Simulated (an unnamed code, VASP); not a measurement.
## Two plane-wave programs on Sn

Contents of INCAR:

```
ALGO = Normal
EDIFF = 1E-7
ENCUT = 520
ISIF = 2
ISMEAR = -1
LASPH = T
LCHARG = F
LREAL = F
LWAVE = F
NBANDS = 13
NELM = 80
PREC = Accurate
SIGMA = 0.1
```

File KPOINTS:

```
k-points
0
Gamma
  12 12 12
```

Contents of POSCAR:

```
Sn
1.0
    2.9607371181      0.0000000000      0.0000000000
    0.0000000000      2.9607371181      0.0000000000
    0.0000000000      0.0000000000      2.9607371181
Sn
1
Direct
    0.0000000000      0.0000000000      0.0000000000
```

Input for the unnamed code:

```yaml
crystal:
  lattice:
    - [2.9607371181, 0.0, 0.0]
    - [0.0, 2.9607371181, 0.0]
    - [0.0, 0.0, 2.9607371181]
  atoms:
    - { symbol: Sn, position: [0.0, 0.0, 0.0] }
hamiltonian:
  xc: lda
  pseudopotentials:
    kind: paw
    paw:
      Sn: "pseudopotentials/Sn.paw"
basis:
  ecutwfc: 420
  fft_grid_basis: typed
kpoints:
  mp_grid: { grid: [12, 12, 12], shift: [0, 0, 0] }
magnetization:
  spin_polarized: false
scf:
  occupations: { method: fermi_dirac, width: 0.1 }
  lower_state_search: "off"
output:
  stress: true
  write_density: true
  write_potential: true
  elf: true
  volumetric_format: npy
```

Alike in both runs: task single point; functional LDA; k mesh 12 × 12 × 12; occupations fermi-dirac, width 0.1 eV; no spin polarisation.

```csv
,VASP,unnamed code
version,VASP 6.6.1,unnamed code
potentials or method,"VASP PAW LDA potentials, release 64 (Sn_d), cutoff 520 eV","plane waves (420 eV) with PAW, scalar-relativistic"
valence electrons in the cell,14,14
```

```tsv
	VASP	unnamed code	unnamed code less VASP
pressure (GPa)	3.0	3.0	-0.02
```

LDA's correlation is that of Perdew and Zunger in VASP and of Perdew and Wang (1992) in the unnamed code.

Time and hardware:

- unnamed code: 0.99 s of wall time on 2 threads of an Arm Neoverse V2, started by `dft run input.yaml --threads 2 --pin off --max-ram 5120MiB --backend cpu --events-out ev --progress --plain --runs-dir out`.

Each run was timed once on a shared host, so it is rough. A time includes anything else that the run computed. The unnamed code was a development build.
